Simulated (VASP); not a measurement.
# Si33C31 (a cell with a defect) in VASP: a series of runs, part 2 of 3

VASP 6.6.1. Earlier steps stand in the parts before.

## (3) Relaxation of the atoms, PBEsol

File INCAR:

```
SYSTEM = Si33C31
PREC = Accurate ; ENCUT = 520
EDIFF = 1E-7 ; ISMEAR = -1
SIGMA = 0.05 ; LREAL = Auto
LASPH = .True. ; NELM = 120
ALGO = Normal ; ISIF = 2
LWAVE = .False. ; LCHARG = .False.
GGA = PS ; IBRION = 2
NSW = 100 ; EDIFFG = -0.03
NELECT = 254.0 ; ISYM = -1
GGA_COMPAT = .False. ; NELMIN = 4
```

File KPOINTS:

```
explicit points
1
Reciprocal
  0.25000000   0.25000000   0.25000000 1
```

File POSCAR:

```
Si33C31
1.0
    8.7137060000      0.0000000000      0.0000000000
    0.0000000000      8.7137060000      0.0000000000
    0.0000000000      0.0000000000      8.7137060000
Si C
33 31
Direct
    0.9957770000      0.0002840000      0.9980710000
    0.0039140000      0.0015060000      0.4986280000
    0.0001400000      0.5025580000      0.9989470000
    0.9954940000      0.5028090000      0.4976510000
    0.4999520000      0.0022370000      0.0012740000
    0.4980620000      0.9987940000      0.5007490000
    0.5011420000      0.4987890000      0.9997960000
    0.5005290000      0.4992120000      0.4964440000
    0.6231870000      0.6241680000      0.6257170000
    0.2503240000      0.2519100000      0.0030260000
    0.2468030000      0.2523030000      0.5024410000
    0.2505150000      0.7500170000      0.9987540000
    0.2509380000      0.7498970000      0.5015780000
    0.7489430000      0.2480350000      0.9961110000
    0.7516090000      0.2499980000      0.5027840000
    0.7456140000      0.7500420000      0.0005540000
    0.7464260000      0.7457560000      0.4976810000
    0.2441780000      0.0032020000      0.2486550000
    0.2477880000      0.0020920000      0.7541730000
    0.2480700000      0.5002720000      0.2456180000
    0.2524000000      0.5014520000      0.7504560000
    0.7499900000      0.0041280000      0.2495630000
    0.7550950000      0.9986790000      0.7492550000
    0.7471540000      0.4994820000      0.2436010000
    0.7507370000      0.4994690000      0.7481840000
    0.0045300000      0.2510530000      0.2511870000
    0.0000820000      0.2494480000      0.7493860000
    0.9993060000      0.7536270000      0.2524750000
    0.0001580000      0.7512890000      0.7498950000
    0.5041780000      0.2512470000      0.2518990000
    0.4983070000      0.2477600000      0.7551080000
    0.4998210000      0.7514280000      0.2511320000
    0.5033380000      0.7485740000      0.7480050000
    0.1286590000      0.1232470000      0.1273510000
    0.1262300000      0.1281880000      0.6271880000
    0.1241070000      0.6230920000      0.1227370000
    0.1249850000      0.6212320000      0.6247070000
    0.6244680000      0.1254310000      0.1247520000
    0.6241440000      0.1254380000      0.6273380000
    0.6275910000      0.6286870000      0.1244550000
    0.3771110000      0.3748860000      0.1270790000
    0.3716760000      0.3711580000      0.6242780000
    0.3738530000      0.8751630000      0.1285990000
    0.3751520000      0.8753520000      0.6256740000
    0.8778970000      0.3733430000      0.1212150000
    0.8740550000      0.3794360000      0.6256630000
    0.8705730000      0.8730070000      0.1279880000
    0.8771060000      0.8716370000      0.6220030000
    0.3753610000      0.1297170000      0.3745610000
    0.3781180000      0.1225020000      0.8740860000
    0.3743150000      0.6223920000      0.3763380000
    0.3753440000      0.6273450000      0.8732650000
    0.8818270000      0.1257930000      0.3751440000
    0.8787830000      0.1205690000      0.8744870000
    0.8732670000      0.6245610000      0.3749610000
    0.8782800000      0.6285640000      0.8762360000
    0.1245730000      0.3742500000      0.3746820000
    0.1278450000      0.3726140000      0.8793090000
    0.1244980000      0.8767440000      0.3738480000
    0.1261400000      0.8754970000      0.8722010000
    0.6275290000      0.3775170000      0.3712640000
    0.6258180000      0.3780340000      0.8736200000
    0.6257000000      0.8725550000      0.3755770000
    0.6274550000      0.8776110000      0.8830970000
```

Potentials or basis: VASP PAW PBE potentials, release 64 (Si, C).

Run with:

```sh
cat potpaw_PBE.64/Si/POTCAR potpaw_PBE.64/C/POTCAR > POTCAR
mpirun -np 1 vasp_std > vasp.out
```

It took 23 min on 1 thread of Intel Xeon 6975P-C (Granite Rapids), shared host; peak memory 0.76 GiB.

Results (log left out):

```
Free energy                  : -518.3927 eV
Energy gained by relaxing    : 112.3 meV/atom
Ionic steps                  : 15
Largest force after relaxing : 0.025 eV/Å
```

Forces on the atoms (eV/Å):
```
Si  -0.004 -0.008 -0.003
Si   0.007  0.005 -0.006
Si  -0.001  0.005  0.008
Si   0.010  0.001  0.003
Si  -0.006  0.001  0.013
Si   0.016  0.002  0.006
Si   0.006  0.009  0.008
Si  -0.005  0.007  0.013
Si   0.003 -0.011 -0.013
Si  -0.004 -0.012 -0.004
Si   0.001  0.003  0.005
Si   0.000 -0.017  0.001
Si  -0.016 -0.009 -0.003
Si  -0.002 -0.003  0.007
Si  -0.010 -0.015  0.000
Si  -0.004 -0.011  0.003
Si   0.008  0.017  0.016
Si   0.001 -0.008 -0.001
Si   0.003 -0.006 -0.011
Si  -0.002  0.000 -0.003
Si  -0.016  0.008 -0.002
Si  -0.004 -0.003 -0.006
Si  -0.006  0.009 -0.008
Si   0.002  0.006 -0.009
Si   0.000  0.007  0.007
Si  -0.005  0.001 -0.004
Si  -0.007 -0.002  0.000
Si   0.003 -0.009 -0.008
Si   0.013 -0.001 -0.001
Si   0.009 -0.001 -0.003
Si   0.011 -0.011 -0.010
Si   0.008 -0.002 -0.002
Si   0.004 -0.007 -0.006
C   -0.011  0.005  0.002
C    0.008  0.008  0.001
C    0.000  0.006 -0.002
C   -0.001  0.001  0.004
C   -0.004  0.002 -0.001
C   -0.006  0.000  0.004
C   -0.008 -0.001  0.001
C    0.006 -0.002  0.013
C    0.006  0.005 -0.003
C    0.006 -0.006 -0.013
C    0.002 -0.007  0.007
C   -0.008  0.002 -0.007
C    0.000  0.000 -0.003
C   -0.004 -0.007 -0.004
C   -0.009 -0.004 -0.002
C    0.009  0.015  0.011
C    0.003  0.000 -0.008
C   -0.005 -0.011 -0.006
C   -0.001  0.006  0.007
C   -0.005 -0.001 -0.003
C   -0.012  0.012  0.001
C    0.002  0.008  0.005
C   -0.008  0.003 -0.009
C    0.018  0.006  0.009
C   -0.006  0.011 -0.011
C   -0.007 -0.001  0.009
C    0.010  0.002  0.014
C   -0.014 -0.002  0.003
C    0.007  0.010 -0.006
C    0.014 -0.004  0.012
C    0.006 -0.004 -0.013
```

The path:
| step | energy change (eV) | largest force (eV/Å) | pressure (GPa) |
| --- | --- | --- | --- |
| 1 | 0.0000 | 13.4022 | 2.71 |
| 2 | -3.8289 | 4.2075 | -0.34 |
| 3 | -6.5415 | 1.2722 | -0.26 |
| 4 | -6.5428 | 1.2774 | -0.29 |
| 5 | -7.0498 | 0.5946 | -0.51 |
| 6 | -7.0578 | 0.5428 | -0.51 |
| 7 | -7.1532 | 0.3310 | -0.51 |
| 8 | -7.1535 | 0.3059 | -0.51 |
| 9 | -7.1744 | 0.1435 | -0.50 |
| 10 | -7.1745 | 0.1525 | -0.50 |
| 11 | -7.1824 | 0.0936 | -0.51 |
| 12 | -7.1825 | 0.0898 | -0.51 |
| 13 | -7.1851 | 0.0528 | -0.51 |
| 14 | -7.1851 | 0.0560 | -0.51 |
| 15 | -7.1867 | 0.0248 | -0.51 |

Final structure:
```
Si C
1.0
     8.71371    0.00000    0.00000
     0.00000    8.71371    0.00000
     0.00000    0.00000    8.71371
Si C
33 31
Direct
  0.00061 0.00059 0.00035
  0.00314 0.00307 0.49907
  0.00331 0.49918 0.00296
  0.00253 0.49998 0.49977
  0.49929 0.00330 0.00302
  0.49988 0.00272 0.49969
  0.50001 0.49998 0.00229
  0.48034 0.48014 0.47992
  0.62302 0.62322 0.62336
  0.25016 0.25017 0.00033
  0.24710 0.24716 0.49858
  0.24713 0.75239 0.00308
  0.24916 0.74922 0.49910
  0.75232 0.24714 0.00308
  0.74929 0.24911 0.49910
  0.75048 0.75045 0.00225
  0.77171 0.77191 0.48151
  0.25004 0.00050 0.24982
  0.24709 0.00351 0.75208
  0.24723 0.49897 0.24709
  0.24915 0.49919 0.74882
  0.75223 0.00346 0.24708
  0.75042 0.00237 0.75015
  0.74915 0.49913 0.24870
  0.77198 0.48186 0.77180
  0.00052 0.24999 0.24984
  0.00349 0.24721 0.75200
  0.00336 0.75230 0.24708
  0.00230 0.75024 0.75008
  0.49887 0.24727 0.24699
  0.49920 0.24900 0.74893
  0.49916 0.74911 0.24868
  0.48181 0.77240 0.77186
  0.12530 0.12517 0.12494
  0.12507 0.12509 0.62442
  0.12517 0.62471 0.12497
  0.12555 0.62536 0.62510
  0.62475 0.12521 0.12498
  0.62545 0.12552 0.62512
  0.62545 0.62538 0.12522
  0.37456 0.37468 0.12481
  0.36916 0.36905 0.62513
  0.37508 0.87574 0.12516
  0.37120 0.87955 0.62357
  0.87580 0.37504 0.12515
  0.87941 0.37125 0.62365
  0.87582 0.87589 0.12533
  0.88069 0.88063 0.62672
  0.37445 0.12503 0.37423
  0.37511 0.12544 0.87555
  0.36927 0.62549 0.36903
  0.37131 0.62379 0.87895
  0.87574 0.12539 0.37499
  0.87592 0.12534 0.87550
  0.87916 0.62365 0.37101
  0.88090 0.62695 0.88071
  0.12490 0.37454 0.37429
  0.12558 0.37508 0.87548
  0.12548 0.87566 0.37492
  0.12527 0.87576 0.87540
  0.62559 0.36913 0.36892
  0.62372 0.37109 0.87915
  0.62354 0.87934 0.37089
  0.62706 0.88093 0.88074
```

Levels at points of the mesh, in eV from the Fermi level:
```tsv
k point	band 125	band 126	band 127	band 128	band 129	band 130
(0.25, 0.25, 0.25)	-0.67	-0.60	0.00	0.00	1.72	1.97
```

Caveat: the cell carries a net charge on a neutralising background, which shifts energy and pressure; the cell is charged against a uniform background, so pressure and absolute levels hang on convention; the PAW data sets were made with another functional, which shifts forces and pressure a little.

## (4) Relaxation of the atoms, PBEsol

File INCAR:

```
SYSTEM = Si33C31
  ALGO = Normal
  EDIFF = 1E-7
  EDIFFG = -0.03
  ENCUT = 520
  GGA = PS
  GGA_COMPAT = .FALSE.
  IBRION = 2
  ISIF = 2
  ISMEAR = -1
  ISYM = -1
  LASPH = .TRUE.
  LCHARG = .FALSE.
  LREAL = Auto
  LWAVE = .FALSE.
  NELECT = 258.0
  NELM = 120
  NELMIN = 4
  NSW = 100
  PREC = Accurate
  SIGMA = 0.05
```

KPOINTS is that of step 3.

POSCAR is that of step 3.

Run with:

```sh
cat potpaw_PBE.64/Si/POTCAR potpaw_PBE.64/C/POTCAR > POTCAR
mpirun -np 1 vasp_std > vasp.out
```

It took 24 min on 1 thread of Intel Xeon 6975P-C (Granite Rapids), shared host; peak memory 0.75 GiB.

The run converged. Its results:

```yaml
Free_energy: -481.0039 eV
Energy_gained_by_relaxing: 96.9 meV/atom
Ionic_steps: 14
Largest_force_after_relaxing: 0.026 eV/Å
```

Forces on the atoms (eV/Å):
```
Si  -0.005 -0.008 -0.010
Si   0.001  0.001  0.002
Si  -0.004  0.011 -0.001
Si   0.011 -0.003  0.007
Si   0.004 -0.004  0.000
Si   0.009  0.007 -0.004
Si  -0.002  0.004  0.005
Si  -0.004  0.009  0.007
Si   0.012  0.005  0.007
Si   0.001 -0.002 -0.007
Si   0.004  0.004  0.012
Si  -0.001 -0.017 -0.002
Si  -0.014 -0.008 -0.005
Si  -0.006  0.004 -0.004
Si  -0.012 -0.014 -0.002
Si  -0.006 -0.013  0.001
Si   0.011  0.015  0.014
Si   0.005  0.000  0.004
Si   0.006 -0.007 -0.024
Si  -0.002  0.007  0.002
Si  -0.014  0.004  0.002
Si  -0.012 -0.003  0.004
Si  -0.005  0.015 -0.002
Si   0.000  0.003 -0.007
Si   0.010  0.005  0.012
Si   0.000  0.008  0.009
Si  -0.007 -0.001 -0.005
Si   0.007 -0.013 -0.001
Si   0.011 -0.002  0.000
Si   0.011  0.000  0.000
Si   0.002 -0.003 -0.007
Si   0.005 -0.005 -0.001
Si   0.010 -0.002 -0.005
C   -0.008  0.000 -0.006
C    0.004  0.004  0.002
C   -0.002 -0.005 -0.001
C    0.001  0.005  0.004
C   -0.005  0.003 -0.003
C   -0.002  0.002  0.003
C   -0.007  0.005  0.009
C    0.011  0.004  0.005
C    0.007  0.011  0.003
C    0.008 -0.015 -0.009
C   -0.007 -0.004  0.000
C   -0.012  0.009  0.003
C   -0.001 -0.009 -0.007
C   -0.010 -0.016 -0.002
C    0.004  0.005 -0.004
C    0.015  0.002  0.008
C    0.002 -0.005 -0.015
C   -0.002 -0.004 -0.008
C    0.000 -0.006  0.004
C   -0.014 -0.003  0.002
C   -0.015  0.002  0.000
C    0.002  0.000 -0.001
C    0.004 -0.001  0.002
C    0.003  0.017  0.009
C   -0.009  0.015 -0.013
C   -0.006 -0.010  0.009
C    0.008 -0.008  0.005
C    0.001 -0.003  0.004
C   -0.002 -0.002  0.004
C    0.009  0.007 -0.007
C   -0.002  0.002  0.000
```

Step by step:
```tsv
step	energy change (eV)	largest force (eV/Å)	pressure (GPa)
1	0.0000	12.3201	13.72
2	-2.7807	4.8431	11.33
3	-5.4991	1.6823	11.28
4	-6.0174	1.1898	11.13
5	-6.0597	0.7207	11.10
6	-6.1656	0.2377	11.02
7	-6.1660	0.2316	11.02
8	-6.1896	0.1516	11.02
9	-6.1897	0.1563	11.02
10	-6.1979	0.1008	11.02
11	-6.1982	0.1072	11.03
12	-6.2009	0.0475	11.03
13	-6.2010	0.0564	11.03
14	-6.2022	0.0263	11.02
```

Final structure:
```
Si C
1.0
     8.71371    0.00000    0.00000
     0.00000    8.71371    0.00000
     0.00000    0.00000    8.71371
Si C
33 31
Cartesian
  8.7084 8.7087 8.7063
  0.0189 0.0183 4.3449
  0.0200 4.3463 0.0170
  0.0028 4.3500 4.3468
  4.3469 0.0196 0.0179
  4.3491 0.0031 4.3480
  4.3500 4.3497 0.0005
  4.1987 4.1973 4.1963
  5.4470 5.4496 5.4479
  2.1858 2.1857 8.7063
  2.1614 2.1616 4.3430
  2.1606 6.5470 0.0155
  2.1822 6.5462 4.3463
  6.5463 2.1604 0.0152
  6.5466 2.1820 4.3458
  6.5469 6.5470 8.7091
  6.6957 6.6957 4.1924
  2.1850 8.7070 2.1833
  2.1603 0.0187 6.5456
  2.1622 4.3463 2.1606
  2.1823 4.3468 6.5429
  6.5460 0.0179 2.1599
  6.5466 8.7097 6.5437
  6.5456 4.3466 2.1784
  6.6966 4.1960 6.6949
  8.7073 2.1843 2.1824
  0.0183 2.1615 6.5438
  0.0173 6.5467 2.1593
  8.7101 6.5453 6.5434
  4.3453 2.1625 2.1605
  4.3475 2.1806 6.5435
  4.3469 6.5452 2.1788
  4.1945 6.6989 6.6968
  1.0933 1.0923 1.0906
  1.0924 1.0927 5.4469
  1.0930 5.4498 1.0913
  1.0940 5.4502 5.4482
  5.4494 1.0934 1.0917
  5.4513 1.0934 5.4484
  5.4512 5.4505 1.0909
  3.2669 3.2677 1.0906
  3.2201 3.2188 5.4530
  3.2662 7.6327 1.0929
  3.2217 7.6824 5.4427
  7.6328 3.2657 1.0919
  7.6814 3.2231 5.4419
  7.6322 7.6333 1.0909
  7.6767 7.6760 5.4536
  3.2661 1.0922 3.2645
  3.2667 1.0952 7.6315
  3.2207 5.4558 3.2193
  3.2215 5.4439 7.6790
  7.6329 1.0947 3.2649
  7.6326 1.0921 7.6290
  7.6804 5.4432 3.2190
  7.6776 5.4562 7.6758
  1.0918 3.2661 3.2640
  1.0959 3.2660 7.6305
  1.0951 7.6322 3.2647
  1.0910 7.6319 7.6293
  5.4562 3.2202 3.2182
  5.4437 3.2214 7.6785
  5.4423 7.6804 3.2198
  5.4566 7.6780 7.6763
```

Levels at points of the mesh, in eV from the Fermi level:
```csv
k point,band 125,band 126,band 127,band 128,band 129,band 130,band 131,band 132,band 133,band 134
"(0.25, 0.25, 0.25)",-2.47,-2.22,-1.67,-1.67,-0.10,0.14,0.14,1.31,1.33,1.33
```

Caveat: the cell carries a net charge on a neutralising background, which shifts energy and pressure; the cell is charged against a uniform background, so pressure and absolute levels hang on convention; the PAW data sets were made with another functional, which shifts forces and pressure a little.

(Continued in part 3 of 3.)
